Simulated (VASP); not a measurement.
The system is Bi2Se3.

```
Bi Se
1.0
     2.07150    1.19598    9.54533
    -2.07150    1.19598    9.54533
     0.00000   -2.39196    9.54533
Bi Se
2 3
Cartesian
  0.0000 0.0000 11.4773
  0.0000 0.0000 17.1587
  0.0000 0.0000 0.0000
  0.0000 0.0000 6.0622
  0.0000 0.0000 22.5738
```

Base run:

- Program: VASP 6.6.1
- Functional: PBE
- Dispersion: D4
- Potentials or basis: VASP PAW PBE potentials, release 64 (Bi_d, Se)
- Cutoff: 500 eV
- k mesh: 5 × 5 × 5
- Occupations: gaussian, width 0.01 eV
- Spin: no spin polarisation

Its results: band gap on the k mesh 0.22 eV; pressure 0.1 GPa; largest force 0.218 eV/Å.

The run is repeated on the same cell with these changes: k mesh from 5 × 5 × 5 to 2 × 2 × 2. What comes out?

Band gap on the k mesh 0.17 eV; pressure 2.1 GPa; largest force 0.460 eV/Å.

Caveats: some runs use coarse meshes; spin-orbit coupling is left out, which moves the levels of the heavy elements.

A k mesh can miss the band edges.

Run times: of two timed runs behind this (PBE+D4 single point; inputs of 5 atoms), the shorter needed 1.7 min of wall time and the longer 5.5 min, on one MPI rank of Intel Xeon (Emerald Rapids). Launch command: `mpirun -np 1 vasp_std > vasp.out`. The hosts were shared, so the times are rough.
